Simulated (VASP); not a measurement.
# HCl (P6/mmm) in VASP: notebook

HCl is run at these levels: PBE; tasks: single point, relaxation of cell and atoms.

All numbers are computed with VASP 6.6.1; they aren't measurements. Logs are shortened: lines on timing, memory, paths and dates and some standing lists are left out, and cuts for length are marked.

## (1) The cell of the first run

Symmetry: P6/mmm, No. 191, hexagonal system. Conventional cell: a = 5.430 Å, b = 5.430 Å, c = 2.801 Å, α = 90.00°, β = 90.00°, γ = 120.00°. H (site symmetry mmm) has 6 Cl at 2.10 to 2.72 Å and 6 H at 2.72 to 2.80 Å within 2.9 Å. Within 3.6 Å of Cl (site symmetry 6/mmm) lie 6 H at 2.72 Å and 14 Cl at 2.80 to 3.43 Å. Cl (site symmetry -6m2) has 6 H at 2.10 Å and 2 Cl at 2.80 Å within 2.9 Å.

## (2) Single point, PBE

Contents of INCAR:

```
SYSTEM = HCl
  PREC = Accurate
  ENCUT = 520
  EDIFF = 1E-7
  ISMEAR = 0
  SIGMA = 0.1
  LREAL = .FALSE.
  LASPH = .TRUE.
  NELM = 60
  ALGO = Normal
  ISIF = 2
  LWAVE = .FALSE.
  LCHARG = .FALSE.
  GGA = PE
  NBANDS = 21
```

Contents of KPOINTS:

```
Automatic mesh
0
G
  6 6 4
  0 0 0
```

Contents of POSCAR:

```
HCl
1.0
    5.4300359047      0.0000000000      0.0000000000
   -2.7150179523      4.7025490369      0.0000000000
    0.0000000000      0.0000000000      2.8014783443
H Cl
3 3
Direct
    0.5000000000      0.0000000000      0.0000000000
    0.5000000000      0.5000000000      0.0000000000
    0.0000000000      0.5000000000      0.0000000000
    0.0000000000      0.0000000000      0.0000000000
    0.3333333333      0.6666666667      0.5000000000
    0.6666666667      0.3333333333      0.5000000000
```

Potentials or basis: VASP PAW PBE potentials, release 64 (H, Cl).

Run with:

```console
$ cat potpaw_PBE.64/H/POTCAR potpaw_PBE.64/Cl/POTCAR > POTCAR
$ mpirun -np 1 vasp_std > vasp.out
```

OUTCAR:

```text
SYSTEM = HCl
   PREC = Accurate
   ENCUT = 520
   EDIFF = 1E-7
   ISMEAR = 0
   LREAL = .FALSE.
   LASPH = .TRUE.
   NELM = 60
   ISIF = 2
   GGA = PE

 ion  position               nearest neighbor table
   1  0.500  0.000  0.000-
   2  0.500  0.500  0.000-
   3  0.000  0.500  0.000-
   4  0.000  0.000  0.000-
   5  0.333  0.667  0.500-
   6  0.667  0.333  0.500-

  LATTYP: Found a hexagonal cell.
 ALAT       =     5.4300359047
 C/A-ratio  =     0.5159226188

  Lattice vectors:

 A1 = (   5.4300359047,   0.0000000000,   0.0000000000)
 A2 = (  -2.7150179523,   4.7025490369,   0.0000000000)
 A3 = (   0.0000000000,   0.0000000000,   2.8014783443)

Analysis of symmetry for initial positions (statically):
=====================================================================
 Subroutine PRICEL returns:
 Original cell was already a primitive cell.

 Routine SETGRP: Setting up the symmetry group for a
 hexagonal supercell.

 Subroutine GETGRP returns: Found 24 space group operations
 (whereof 24 operations were pure point group operations)
 out of a pool of 24 trial point group operations.

The static configuration has the point symmetry D_6h.

Analysis of symmetry for dynamics (positions and initial velocities):
=====================================================================
 Subroutine PRICEL returns:
 Original cell was already a primitive cell.

 Routine SETGRP: Setting up the symmetry group for a
 hexagonal supercell.

 Subroutine GETGRP returns: Found 24 space group operations
 (whereof 24 operations were pure point group operations)
 out of a pool of 24 trial point group operations.

The dynamic configuration has the point symmetry D_6h.

 Subroutine INISYM returns: Found 24 space group operations
 (whereof 24 operations are pure point group operations),
 and found     1 'primitive' translations

----------------------------------------------------------------------------------------

                                     Primitive cell

  volume of cell :      71.5358

  direct lattice vectors                    reciprocal lattice vectors
     5.430035905  0.000000000  0.000000000     0.184160845  0.106325313  0.000000000
    -2.715017952  4.702549037  0.000000000     0.000000000  0.212650627  0.000000000
[... 88 lines left out ...]
   NELM   =     60;   NELMIN=  2; NELMDL= -5     # of ELM steps
   EDIFF  = 0.1E-06   stopping-criterion for ELM
   LREAL  =      F    real-space projection
   EDIFFG = 0.1E-05   stopping-criterion for IOM
   NSW    =      0    number of steps for IOM
   IBRION =     -1    ionic relax: 0-MD 1-quasi-New 2-CG
   NFREE  =      0    steps in history (QN), initial steepest desc. (CG)
   ISIF   =      2    stress and relaxation
   ISYM   =      2    0-nonsym 1-usesym 2-fastsym
   POTIM  = 0.5000    time-step for ionic-motion
   TEBEG  =    0.0;   TEEND  =   0.0 temperature during run
   PSTRESS=    0.0 pullay stress
   NELECT =      24.0000    total number of electrons
   NUPDOWN=      -1.0000    fix difference up-down
   EMIN   =  10.00;   EMAX   =-10.00  energy-range for DOS
   EFERMI =   0.00;   METHOD = LEGACY
   ISMEAR =     0;   SIGMA  =   0.10  broadening in eV -4-tet -1-fermi 0-gaus
   EFERMI_NEDOS =   21; number of points for ismear=-14 and -15
   IALGO  =     38    algorithm
   IMIX   =      4    mixing-type and parameters
     AMIX     =   0.40;   BMIX     =  1.00
     AMIX_MAG =   1.60;   BMIX_MAG =  1.00
  volume/ion in A,a.u.               =      11.92        80.46
  Fermi-wavevector in a.u.,A,eV,Ry     =   1.137551  2.149659 17.606237  1.294022
  Thomas-Fermi vector in A             =   2.274256
   LORBIT       =      0    0 simple, 1 ext, 2 COOP (PROOUT), +10 PAW based schemes
   GGA     = PE    functional components
   LHFCALC =     F    Hartree Fock is set to
   AEXX    =    0.0000 exact exchange contribution
   IVDW    =     0    specifies the selected vdW correction
   LEPSILON=     F    determine dielectric tensor
   LRPA    =     F    only Hartree local field effects (RPA)
 non-spin polarized calculation
 Gauss-broadening in eV      SIGMA  =   0.10
  energy-cutoff  :      520.00
  volume of cell :       71.54
 maximum number of plane-waves:      1949
   NGX = 21   NGY = 21   NGZ = 11

 number of electron      23.9999997 magnetization

 Free energy of the ion-electron system (eV)
  ---------------------------------------------------
  ext. energy  EPLUGINS =         0.00000000
  ---------------------------------------------------
  free energy    TOTEN  =       -11.45726381 eV

  energy without entropy =      -11.45055498  energy(sigma->0) =      -11.45390939

 E-fermi :   2.7211     XC(G=0):  -9.8226

 val. band max:        2.7144769054   @ k =   0.5000   0.0000   0.5000
 cond. band min:       2.7248901265   @ k =   0.1667   0.0000   0.0000
 fundamental gap:      0.0104132211
 Fermi energy:         2.7211330776

 k-point     1 :       0.0000    0.0000    0.0000
  band No.  band energies     occupation
      1     -13.8671      2.00000
      2     -12.4299      2.00000
      3     -11.3670      2.00000
      4      -3.7694      2.00000
      5      -3.7694      2.00000
      6      -1.0608      2.00000
[... 493 lines left out ...]
     20      13.5242      0.00000
     21      13.5242      0.00000

------------------------ aborting loop because EDIFF is reached ----------------------------------------

  FORCE on cell =-STRESS in cart. coord.  units (eV):
  Direction    XX          YY          ZZ          XY          YZ          ZX
  --------------------------------------------------------------------------------------
  -------------------------------------------------------------------------------------
  Total       -0.0923688     -0.0923688     -0.0923018     -0.0000000     -0.0000000      0.0000000
  in kB       -2.0687718     -2.0687718     -2.0672719     -0.0000000     -0.0000000      0.0000000
  external PRESSURE =      -2.0682718 kB  Pullay stress =       0.0000000 kB

 VOLUME and BASIS-vectors are now :
 -----------------------------------------------------------------------------
  energy-cutoff  :      520.00
  volume of cell :       71.54
      direct lattice vectors                 reciprocal lattice vectors
     5.430035905  0.000000000  0.000000000     0.184160845  0.106325313  0.000000000
    -2.715017952  4.702549037  0.000000000     0.000000000  0.212650627  0.000000000
     0.000000000  0.000000000  2.801478344     0.000000000  0.000000000  0.356954392

 POSITION                                       TOTAL-FORCE (eV/Angst)
 -----------------------------------------------------------------------------------
      2.71502      0.00000      0.00000        -0.000000      0.000000      0.000000
      1.35751      2.35127      0.00000         0.000000      0.000000      0.000000
     -1.35751      2.35127      0.00000        -0.000000      0.000000      0.000000
      0.00000      0.00000      0.00000         0.000000      0.000000      0.000000
     -0.00000      3.13503      1.40074        -0.000000      0.000000     -0.000000
      2.71502      1.56752      1.40074         0.000000     -0.000000      0.000000
 -----------------------------------------------------------------------------------
    total drift:                                0.000000     -0.000000      0.000000

  FREE ENERGIE OF THE ION-ELECTRON SYSTEM (eV)
  ---------------------------------------------------
  free  energy   TOTEN  =       -11.4572638051 eV

  energy  without entropy=      -11.4505549753  energy(sigma->0) =      -11.45390939
```

OSZICAR:

```text
N       E                     dE             d eps       ncg     rms          rms(c)
DAV:   1     0.112726526804E+03    0.11273E+03   -0.10907E+04   882   0.999E+02
DAV:   2    -0.472850204516E+01   -0.11746E+03   -0.11323E+03  1214   0.183E+02
DAV:   3    -0.116628666728E+02   -0.69344E+01   -0.68933E+01  1090   0.464E+01
DAV:   4    -0.117310849910E+02   -0.68218E-01   -0.68191E-01  1127   0.556E+00
DAV:   5    -0.117320700297E+02   -0.98504E-03   -0.98497E-03  1156   0.644E-01    0.910E+00
DAV:   6    -0.114776728253E+02    0.25440E+00   -0.36444E-01  1119   0.296E+00    0.564E+00
DAV:   7    -0.114609758323E+02    0.16697E-01   -0.21724E-01  1182   0.216E+00    0.147E+00
DAV:   8    -0.114593638674E+02    0.16120E-02   -0.72879E-02  1094   0.111E+00    0.237E-01
DAV:   9    -0.114573930011E+02    0.19709E-02   -0.56878E-03  1103   0.356E-01    0.118E-01
DAV:  10    -0.114572450896E+02    0.14791E-03   -0.21449E-03  1153   0.189E-01    0.593E-02
DAV:  11    -0.114572771081E+02   -0.32018E-04   -0.13290E-04  1066   0.636E-02    0.411E-02
DAV:  12    -0.114572650254E+02    0.12083E-04   -0.33815E-05  1150   0.245E-02    0.105E-02
DAV:  13    -0.114572637780E+02    0.12474E-05   -0.14229E-05  1143   0.159E-02    0.577E-03
DAV:  14    -0.114572638021E+02   -0.24156E-07   -0.11334E-06  1059   0.482E-03    0.169E-03
DAV:  15    -0.114572638051E+02   -0.29511E-08   -0.18061E-07   856   0.191E-03
   1 F= -.11457264E+02 E0= -.11453909E+02  d E =-.670883E-02
```

stdout:

```text
POSCAR found type information on POSCAR H Cl
 POSCAR found :  2 types and       6 ions
 scaLAPACK will be used
 LDA part: xc-table for (Slater+PW92), standard interpolation
 POSCAR, INCAR and KPOINTS ok, starting setup
 FFT: planning ... GRIDC
 FFT: planning ... GRID_SOFT
 FFT: planning ... GRID
 WAVECAR not read
 entering main loop
```

Wall time 23 s (1 thread of Intel Xeon Platinum 8259CL at 2.50GHz (Skylake/Cascade Lake), shared host); peak memory 0.18 GiB.

Results:

| Property | Result |
| --- | --- |
| Free energy | -11.4573 eV |
| Pressure | -0.2 GPa |
| Band gap on the k mesh | zero (bands 12 and 13 overlap by 2.48 eV) |

Caveat: the k points lie up to 0.56 Å⁻¹ apart, too coarse for converged energies and pressures of a metal.

## (3) Relaxation of cell and atoms, PBE

This run uses another cell than the first one, of 19.62 Å³/atom.

Contents of INCAR:

```
  PREC = Accurate
  ENCUT = 600
  EDIFF = 1E-6
  ISMEAR = 0
  SIGMA = 0.1
  LREAL = F
  LASPH = T
  NELM = 100
  ALGO = Normal
  ISIF = 3
  LWAVE = F
  LCHARG = F
  GGA = PE
  IBRION = 2
  NSW = 90
  EDIFFG = -0.04
```

Contents of KPOINTS:

```
Automatic mesh
0
Gamma
  6 6 4
```

POSCAR: that of step 2 with these lines changed.

```diff
@@ -2,5 +2,5 @@
 1.0
-    5.4300359047      0.0000000000      0.0000000000
-   -2.7150179523      4.7025490369      0.0000000000
-    0.0000000000      0.0000000000      2.8014783443
+    5.5227176359      0.0000000000      0.0000000000
+   -2.7613588179      4.7828137706      0.0000000000
+    0.0000000000      0.0000000000      4.4558290017
 H Cl
```

Potentials or basis: VASP PAW PBE potentials, release 64 (H, Cl).

Run with:

```console
$ cat potpaw_PBE.64/H/POTCAR potpaw_PBE.64/Cl/POTCAR > POTCAR
$ mpirun -np 1 vasp_std > vasp.out
```

Wall time 5.7 min (1 thread of Intel Xeon Platinum 8259CL at 2.50GHz (Skylake/Cascade Lake), shared host); peak memory 0.29 GiB.

Results (log left out):

```
Free energy                           : -11.4595 eV
Relaxed volume                        : 11.84 Å³/atom
Relaxed cell                          : a = 5.410 Å, b = 5.410 Å, c = 2.802 Å, α = 90.00°, β = 90.00°, γ = 120.00°
Space group after relaxing (to 0.1 Å) : P6/mmm (No. 191)
Pressure after relaxing               : 0.3 GPa
Band gap on the k mesh                : zero (bands 12 and 13 overlap by 2.49 eV)
```

Stress tensor (GPa, compression positive):
```
 0.48  0.00  0.00
 0.00  0.48  0.00
 0.00  0.00 -0.15
```

Final structure:
```
H Cl
1.0
     5.40992    0.00000    0.00000
    -2.70496    4.68513    0.00000
     0.00000    0.00000    2.80204
H Cl
3 3
Direct
  0.50000 0.00000 0.00000
  0.50000 0.50000 0.00000
  0.00000 0.50000 0.00000
  0.00000 0.00000 0.00000
  0.33333 0.66667 0.50000
  0.66667 0.33333 0.50000
```

Levels at points of the mesh, in eV from the Fermi level:
```csv
k point,band 10,band 11,band 12,band 13,band 14,band 15
"(0.00, 0.00, 0.00)",-0.62,0.04,0.50,1.17,4.20,4.20
"(0.50, 0.00, 0.00)",-0.38,-0.18,1.10,2.45,2.50,3.78
"(0.00, 0.00, 0.50)",-1.55,-1.43,-1.43,-1.33,-1.33,4.87
"(0.50, 0.00, 0.50)",-1.89,-1.18,-0.97,0.00,0.75,3.11
```

Caveat: the volume moved by over 15 % at a fixed basis, so the end points are rough.

The gap in the log of VASP goes by the Fermi energy; the results here count the filled bands.